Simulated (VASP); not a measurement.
# Cr in VASP: notebook

Runs on Cr. Level: PBE. Tasks: single point, relaxation of cell and atoms.

All numbers are computed with VASP 6.6.1; they aren't measurements. Logs are shortened: lines on timing, memory, paths and dates and some standing lists are left out, and cuts for length are marked.

### Step 1. The cell of the first run

The structure is cubic, space group Fm-3m (No. 225). The conventional cell has a = 3.627 Å, b = 3.627 Å, c = 3.627 Å, α = 90.00°, β = 90.00°, γ = 90.00°. Within 3.4 Å of Cr (site symmetry m-3m) lie 12 Cr at 2.56 Å.

### Step 2. Single point, PBE

INCAR

```
SYSTEM = Cr
PREC = Accurate
ENCUT = 520
EDIFF = 1E-6
ISMEAR = 0
SIGMA = 0.1
LREAL = .False.
LASPH = .True.
NELM = 60
ALGO = Normal
ISIF = 2
LWAVE = .False.
LCHARG = .False.
GGA = PE
NBANDS = 12
```

KPOINTS

```
regular mesh
0
Gamma
  8 8 8
  0 0 0
```

POSCAR

```
Cr
1.0
    0.0000000000      1.8134885740      1.8134885740
    1.8134885740      0.0000000000      1.8134885740
    1.8134885740      1.8134885740      0.0000000000
Cr
1
Direct
    0.0000000000      0.0000000000      0.0000000000
```

Potentials or basis: VASP PAW PBE potentials, release 64 (Cr_pv).

The run is started by

```
$ cat potpaw_PBE.64/Cr_pv/POTCAR > POTCAR
$ mpirun -np 1 vasp_std > vasp.out
```

OUTCAR:

```text
SYSTEM = Cr
   PREC = Accurate
   ENCUT = 520
   EDIFF = 1E-6
   ISMEAR = 0
   LREAL = .False.
   LASPH = .True.
   NELM = 60
   ISIF = 2
   GGA = PE

 ion  position               nearest neighbor table
   1  0.000  0.000  0.000-

  LATTYP: Found a face centered cubic cell.
 ALAT       =     3.6269771480

  Lattice vectors:

 A1 = (   0.0000000000,   1.8134885740,   1.8134885740)
 A2 = (   1.8134885740,   0.0000000000,   1.8134885740)
 A3 = (   1.8134885740,   1.8134885740,   0.0000000000)

Analysis of symmetry for initial positions (statically):
=====================================================================
 Subroutine PRICEL returns:
 Original cell was already a primitive cell.

 Routine SETGRP: Setting up the symmetry group for a
 face centered cubic supercell.

 Subroutine GETGRP returns: Found 48 space group operations
 (whereof 48 operations were pure point group operations)
 out of a pool of 48 trial point group operations.

The static configuration has the point symmetry O_h .

Analysis of symmetry for dynamics (positions and initial velocities):
=====================================================================
 Subroutine PRICEL returns:
 Original cell was already a primitive cell.

 Routine SETGRP: Setting up the symmetry group for a
 face centered cubic supercell.

 Subroutine GETGRP returns: Found 48 space group operations
 (whereof 48 operations were pure point group operations)
 out of a pool of 48 trial point group operations.

The dynamic configuration has the point symmetry O_h .

 Subroutine INISYM returns: Found 48 space group operations
 (whereof 48 operations are pure point group operations),
 and found     1 'primitive' translations

----------------------------------------------------------------------------------------

                                     Primitive cell

  volume of cell :      11.9282

  direct lattice vectors                    reciprocal lattice vectors
     0.000000000  1.813488574  1.813488574    -0.275711690  0.275711690  0.275711690
     1.813488574  0.000000000  1.813488574     0.275711690 -0.275711690  0.275711690
     1.813488574  1.813488574  0.000000000     0.275711690  0.275711690 -0.275711690

  length of vectors
     2.564660137  2.564660137  2.564660137     0.477546656  0.477546656  0.477546656

  position of ions in fractional coordinates (direct lattice)
     0.000000000  0.000000000  0.000000000

  ion indices of the primitive-cell ions
   primitive index   ion index
[... 75 lines left out ...]
   EDIFFG = 0.1E-04   stopping-criterion for IOM
   NSW    =      0    number of steps for IOM
   IBRION =     -1    ionic relax: 0-MD 1-quasi-New 2-CG
   NFREE  =      0    steps in history (QN), initial steepest desc. (CG)
   ISIF   =      2    stress and relaxation
   ISYM   =      2    0-nonsym 1-usesym 2-fastsym
   POTIM  = 0.5000    time-step for ionic-motion
   TEBEG  =    0.0;   TEEND  =   0.0 temperature during run
   PSTRESS=    0.0 pullay stress
   NELECT =      12.0000    total number of electrons
   NUPDOWN=      -1.0000    fix difference up-down
   EMIN   =  10.00;   EMAX   =-10.00  energy-range for DOS
   EFERMI =   0.00;   METHOD = LEGACY
   ISMEAR =     0;   SIGMA  =   0.10  broadening in eV -4-tet -1-fermi 0-gaus
   EFERMI_NEDOS =   21; number of points for ismear=-14 and -15
   IALGO  =     38    algorithm
   IMIX   =      4    mixing-type and parameters
     AMIX     =   0.40;   BMIX     =  1.00
     AMIX_MAG =   1.60;   BMIX_MAG =  1.00
  volume/ion in A,a.u.               =      11.93        80.50
  Fermi-wavevector in a.u.,A,eV,Ry     =   1.640377  3.099864 36.611070  2.690838
  Thomas-Fermi vector in A             =   2.731026
   LORBIT       =      0    0 simple, 1 ext, 2 COOP (PROOUT), +10 PAW based schemes
   GGA     = PE    functional components
   LHFCALC =     F    Hartree Fock is set to
   AEXX    =    0.0000 exact exchange contribution
   IVDW    =     0    specifies the selected vdW correction
   LEPSILON=     F    determine dielectric tensor
   LRPA    =     F    only Hartree local field effects (RPA)
 non-spin polarized calculation
 Gauss-broadening in eV      SIGMA  =   0.10
  energy-cutoff  :      520.00
  volume of cell :       11.93
 maximum number of plane-waves:       332
   NGX =  9   NGY =  9   NGZ =  9

 number of electron      12.0000009 magnetization

 Free energy of the ion-electron system (eV)
  ---------------------------------------------------
  ext. energy  EPLUGINS =         0.00000000
  ---------------------------------------------------
  free energy    TOTEN  =        -9.12510872 eV

  energy without entropy =       -9.11434625  energy(sigma->0) =       -9.11972749

 E-fermi :  10.1653     XC(G=0): -13.4815

 val. band max:       10.1638507925   @ k =   0.2500   0.1250   0.0000
 cond. band min:      10.2955036982   @ k =  -0.1250   0.1250   0.0000
 fundamental gap:      0.1316529057
 Fermi energy:        10.1652585921

 k-point     1 :       0.0000    0.0000    0.0000
  band No.  band energies     occupation
      1     -32.1673      2.00000
      2     -32.1673      2.00000
      3     -32.1673      2.00000
      4       2.7868      2.00000
      5       9.8045      2.00000
      6       9.8045      2.00000
      7       9.8045      2.00000
      8      11.5437      0.00000
      9      11.5437      0.00000
     10      17.6917      0.00000
     11      30.0551      0.00000
     12      35.6392      0.00000
[... 331 lines left out ...]
 k-point    24 :      -0.3750    0.2500    0.1250
  band No.  band energies     occupation
      1     -32.8773      2.00000
      2     -32.4897      2.00000
      3     -32.3420      2.00000
      4       7.4849      2.00000
      5       8.3551      2.00000
      6       9.4921      2.00000
      7      10.6319      0.00000
      8      12.5908      0.00000
      9      16.0778      0.00000
     10      17.6820      0.00000
     11      19.5309      0.00000
     12      26.8528      0.00000

 [... further k-points ...]
[... 5 lines left out ...]
  --------------------------------------------------------------------------------------
  -------------------------------------------------------------------------------------
  Total       -0.0211872     -0.0211872     -0.0211872      0.0000000     -0.0000000      0.0000000
  in kB       -2.8458413     -2.8458413     -2.8458413      0.0000000     -0.0000000      0.0000000
  external PRESSURE =      -2.8458413 kB  Pullay stress =       0.0000000 kB

 VOLUME and BASIS-vectors are now :
 -----------------------------------------------------------------------------
  energy-cutoff  :      520.00
  volume of cell :       11.93
      direct lattice vectors                 reciprocal lattice vectors
     0.000000000  1.813488574  1.813488574    -0.275711690  0.275711690  0.275711690
     1.813488574  0.000000000  1.813488574     0.275711690 -0.275711690  0.275711690
     1.813488574  1.813488574  0.000000000     0.275711690  0.275711690 -0.275711690

 POSITION                                       TOTAL-FORCE (eV/Angst)
 -----------------------------------------------------------------------------------
      0.00000      0.00000      0.00000        -0.000000      0.000000     -0.000000
 -----------------------------------------------------------------------------------
    total drift:                                0.000000      0.000000      0.000000

  FREE ENERGIE OF THE ION-ELECTRON SYSTEM (eV)
  ---------------------------------------------------
  free  energy   TOTEN  =        -9.1251087184 eV

  energy  without entropy=       -9.1143462540  energy(sigma->0) =       -9.11972749
```

stdout:

```text
POSCAR found type information on POSCAR Cr
 POSCAR found :  1 types and       1 ions
 scaLAPACK will be used
 LDA part: xc-table for (Slater+PW92), standard interpolation
 POSCAR, INCAR and KPOINTS ok, starting setup
 FFT: planning ... GRIDC
 FFT: planning ... GRID_SOFT
 FFT: planning ... GRID
 WAVECAR not read
 entering main loop
```

It took 6.4 s on 1 thread of Intel Xeon Platinum 8488C (Sapphire Rapids), shared host; peak memory 0.12 GiB.

What came out:

- Free energy: -9.1251 eV
- Pressure: -0.3 GPa
- Band gap on the k mesh: zero (band 6 reaches 12.70 eV, above the bottom of band 7 at 9.80 eV)

Caveat: the k points lie up to 0.38 Å⁻¹ apart; the run has no spin polarisation.

### Step 3. Relaxation of cell and atoms, PBE

INCAR

```
SYSTEM = Cr
PREC = Accurate ; ENCUT = 600
EDIFF = 1E-6 ; ISMEAR = 0
SIGMA = 0.1 ; LREAL = .False.
LASPH = .True. ; NELM = 60
ALGO = Fast ; ISIF = 3
LWAVE = .False. ; LCHARG = .False.
GGA = PE ; IBRION = 2
NSW = 90 ; EDIFFG = -0.04
```

KPOINTS is that of step 2.

POSCAR is that of step 2.

Potentials or basis: VASP PAW PBE potentials, release 64 (Cr_pv).

The run is started by

```
$ cat potpaw_PBE.64/Cr_pv/POTCAR > POTCAR
$ mpirun -np 1 vasp_std > vasp.out
```

OUTCAR:

```text
SYSTEM = Cr
   PREC = Accurate
   ENCUT = 600
   EDIFF = 1E-6
   ISMEAR = 0
   LREAL = .False.
   LASPH = .True.
   NELM = 60
   ISIF = 3
   GGA = PE
   IBRION = 2
   NSW = 90
   EDIFFG = -0.04

 ion  position               nearest neighbor table
   1  0.000  0.000  0.000-

  LATTYP: Found a face centered cubic cell.
 ALAT       =     3.6269771480

  Lattice vectors:

 A1 = (   0.0000000000,   1.8134885740,   1.8134885740)
 A2 = (   1.8134885740,   0.0000000000,   1.8134885740)
 A3 = (   1.8134885740,   1.8134885740,   0.0000000000)

Analysis of symmetry for initial positions (statically):
=====================================================================
 Subroutine PRICEL returns:
 Original cell was already a primitive cell.

 Routine SETGRP: Setting up the symmetry group for a
 face centered cubic supercell.

 Subroutine GETGRP returns: Found 48 space group operations
 (whereof 48 operations were pure point group operations)
 out of a pool of 48 trial point group operations.

The static configuration has the point symmetry O_h .

Analysis of symmetry for dynamics (positions and initial velocities):
[... 158 lines left out ...]

 E-fermi :  10.1651     XC(G=0): -13.4814

 val. band max:       10.1637342436   @ k =   0.2500   0.1250   0.0000
 cond. band min:      10.2953698449   @ k =  -0.1250   0.1250   0.0000
 fundamental gap:      0.1316356013
 Fermi energy:        10.1651398612

 k-point     1 :       0.0000    0.0000    0.0000
  band No.  band energies     occupation
      1     -32.1675      2.00000
      2     -32.1675      2.00000
      3     -32.1674      2.00000
      4       2.7868      2.00000
      5       9.8043      2.00000
      6       9.8043      2.00000
      7       9.8043      2.00000
      8      11.5435      0.00000
      9      11.5435      0.00000
     10      17.6918      0.00000
[... 287 lines left out ...]
 k-point    24 :      -0.3750    0.2500    0.1250
  band No.  band energies     occupation
      1     -32.8775      2.00000
      2     -32.4899      2.00000
      3     -32.3422      2.00000
      4       7.4849      2.00000
      5       8.3550      2.00000
      6       9.4920      2.00000
      7      10.6318      0.00000
      8      12.5907      0.00000
      9      16.0777      0.00000
     10      19.5212      0.00000

 [... further k-points ...]
[... 5 lines left out ...]
  --------------------------------------------------------------------------------------
  -------------------------------------------------------------------------------------
  Total       -0.0241277     -0.0241277     -0.0241277     -0.0000000     -0.0000000     -0.0000000
  in kB       -3.2408021     -3.2408021     -3.2408021     -0.0000000     -0.0000000     -0.0000000
  external PRESSURE =      -3.2408021 kB  Pullay stress =       0.0000000 kB

 VOLUME and BASIS-vectors are now :
 -----------------------------------------------------------------------------
  energy-cutoff  :      600.00
  volume of cell :       11.93
      direct lattice vectors                 reciprocal lattice vectors
     0.000000000  1.813488574  1.813488574    -0.275711690  0.275711690  0.275711690
     1.813488574  0.000000000  1.813488574     0.275711690 -0.275711690  0.275711690
     1.813488574  1.813488574  0.000000000     0.275711690  0.275711690 -0.275711690

 POSITION                                       TOTAL-FORCE (eV/Angst)
 -----------------------------------------------------------------------------------
      0.00000      0.00000      0.00000         0.000000     -0.000000     -0.000000
 -----------------------------------------------------------------------------------
    total drift:                                0.000000     -0.000000      0.000000

  FREE ENERGIE OF THE ION-ELECTRON SYSTEM (eV)
  ---------------------------------------------------
  free  energy   TOTEN  =        -9.1249319082 eV

  energy  without entropy=       -9.1141690895  energy(sigma->0) =       -9.11955050

 reached required accuracy - stopping structural energy minimisation
```

CONTCAR:

```text
Cr
   1.00000000000000
     0.0000000000000000    1.8134885740000000    1.8134885740000000
     1.8134885740000000    0.0000000000000000    1.8134885740000000
     1.8134885740000000    1.8134885740000000    0.0000000000000000
  Cr
     1
Direct
     0.0000000000000000    0.0000000000000000    0.0000000000000000

  0.00000000E+00  0.00000000E+00  0.00000000E+00
```

Wall time 7.8 s (1 thread of Intel Xeon Platinum 8488C (Sapphire Rapids), shared host); peak memory 0.12 GiB.

What came out:

```
Free energy             : -9.1249 eV
Pressure after relaxing : -0.3 GPa
Band gap on the k mesh  : zero (band 6 reaches 12.70 eV, above the bottom of band 7 at 9.80 eV)
```

Final structure:
```xyz
1
Lattice="0.0000 1.8135 1.8135 1.8135 0.0000 1.8135 1.8135 1.8135 0.0000" Properties=species:S:1:pos:R:3 pbc="T T T"
Cr    0.0000    0.0000    0.0000
```

Caveat: the k points lie up to 0.38 Å⁻¹ apart in the final cell; the relaxation stopped at its first step, so nothing moved; the run has no spin polarisation. Spin polarisation is off, so any magnetic state and its effect on volume and gap are missing.

(Continued in part 2 of 2.)
